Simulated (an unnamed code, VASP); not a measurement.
**Mo: VASP beside the unnamed code**

```xyz
1
Lattice="-1.5558 1.5558 1.5558 1.5558 -1.5558 1.5558 1.5558 1.5558 -1.5558" Properties=species:S:1:pos:R:3 pbc="T T T"
Mo    0.0000    0.0000    0.0000
```

Alike in both runs: functional LDA; k mesh 16 × 16 × 16; occupations fermi-dirac, width 0.15 eV; no spin polarisation.

The unnamed code relaxed the structure, and its values are those at the end. VASP's run is a single point on that final structure, the one shown.

|  | VASP | unnamed code |
| --- | --- | --- |
| version | VASP 6.6.1 | unnamed code |
| potentials or method | VASP PAW LDA potentials, release 64 (Mo_sv), cutoff 520 eV | scalar-relativistic, plane waves, PAW |
| valence electrons in the cell | 14 | 14 |

VASP gave:

```
gap on the k mesh at the Fermi level (eV) : none
pressure (GPa)                            : 1.2
```

Question: Estimate the unnamed code's values.

Answer: gap on the k mesh at the Fermi level (eV): none; pressure (GPa): 0.0.

LDA's correlation is that of Perdew and Zunger in VASP and of Perdew and Wang (1992) in the unnamed code. A gap of «none» marks a metal or a gap that the smearing closes.

Time and hardware:

|  | VASP | unnamed code |
| --- | --- | --- |
| wall time | not given | 2.1 s |
| run on | 1 core | 4 threads |
| processor | AMD EPYC 7R13 | AMD EPYC 7R43 (Zen 3) |
| launch command | `mpirun -np 1 vasp_std > vasp.out` | `dft run input.yaml --threads 4 --pin off --max-ram 10240MiB --backend cpu --events-out ev --progress --plain --runs-dir out` |

Each time is that of a single run on a shared host, so it is rough. The unnamed code's time covers its whole relaxation, of 4 steps. The unnamed code was a development build.
